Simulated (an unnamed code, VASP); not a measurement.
Two plane-wave programs on BeS

Contents of POSCAR:

```
BeS
1.0
    0.0000000000      2.4342241130      2.4342241130
    2.4342241130      0.0000000000      2.4342241130
    2.4342241130      2.4342241130      0.0000000000
Be S
1 1
Direct
    0.0020540426      0.0020540426      0.0020540426
    0.7500000000      0.7500000000      0.7500000000
```

The input INCAR.step1:

```
PREC = Accurate
ENCUT = 520
ISMEAR = 0
SIGMA = 0.01
LREAL = F
LASPH = T
NELM = 60
NBANDS = 11
GGA = PE
ALGO = Normal
EDIFF = 1E-4
LWAVE = T
LCHARG = F
```

File INCAR.step2:

```
PREC = Accurate
ENCUT = 520
EDIFF = 1E-7
ISMEAR = 0
SIGMA = 0.01
LREAL = F
LASPH = T
NELM = 60
ALGO = Normal
ISIF = 2
LWAVE = F
LCHARG = F
METAGGA = R2SCAN
LMIXTAU = T
NBANDS = 11
ISTART = 1
```

Contents of KPOINTS:

```
regular mesh
0
Gamma
  8 8 8
```

Input for the unnamed code:

```yaml
crystal:
  lattice:
    - [0.0, 2.43422411297, 2.43422411297]
    - [2.43422411297, 0.0, 2.43422411297]
    - [2.43422411297, 2.43422411297, 0.0]
  atoms:
    - { symbol: Be, position: [0.002054042589, 0.002054042589, 0.002054042589] }
    - { symbol: S, position: [0.75, 0.75, 0.75] }
kpoints:
  mp_grid: { grid: [8, 8, 8] }
scf:
  occupations: { method: fixed }
  convergence: { dr2_threshold: 1.0e-10 }
hamiltonian:
  xc: r2scan
  pseudopotentials: { kind: paw }
output:
  forces: true
  stress: true
  eigenstates:
    kpoints:
      - [0.0, 0.0, 0.0]
      - [0.0, -0.5, -0.5]
      - [-0.5, 0.0, -0.5]
      - [-0.5, -0.5, 0.0]
      - [0.0, 0.5, 0.0]
      - [0.5, 0.0, 0.0]
      - [0.0, 0.0, 0.5]
      - [0.5, 0.5, 0.5]
  eigenvalues: true
```

Change from the starting cell: atom 1 moved by [0.01, 0.01, 0.01] A, PAW files.

Alike in both runs: task single point; functional r2SCAN; k mesh 8 × 8 × 8; no spin polarisation.

|  | VASP | unnamed code |
| --- | --- | --- |
| version | VASP 6.6.1 | unnamed code |
| potentials or method | VASP PAW PBE potentials, release 64 (Be, S) | PAW with the unnamed code's default frozen-core files, scalar-relativistic |
| plane-wave cutoff (eV) | 520 | 500 |
| occupations | gaussian, width 0.01 eV | fixed |
| valence electrons in the cell | 8 | 8 |

VASP gave:

```
gap on the k mesh at the Fermi level (eV)                     : 3.53
pressure (GPa)                                                : 0.3
traceless stress, the component that is largest in VASP (GPa) : -0.21
rms of the force components (eV/Å)                            : 0.078
```

**Question.** Estimate the unnamed code's values.

**Answer.** gap on the k mesh at the Fermi level (eV): 3.52; pressure (GPa): 0.0; traceless stress, the component that is largest in VASP (GPa): -0.21; rms of the force components (eV/Å): 0.079.

VASP's potentials were made for PBE, not for r2SCAN. Atom by atom the forces differ by 0.001 eV/Å (rms over components).

Run times:

|  | unnamed code | VASP |
| --- | --- | --- |
| wall time | 6.9 s | not given |
| run on | 1 thread | 1 core |
| processor | Arm Neoverse V1 | Intel Xeon Platinum 8488C (Sapphire Rapids) |
| launch command | `dft run input.yaml --threads 1 --pin off --max-ram 3072MiB --backend cpu --events-out ev --progress --plain --runs-dir out` | `mpirun -np 1 vasp_std > vasp.out` |

Each run was timed once on a host shared with other jobs, which can slow it. A time includes anything else that the run computed. The unnamed code was a development build.
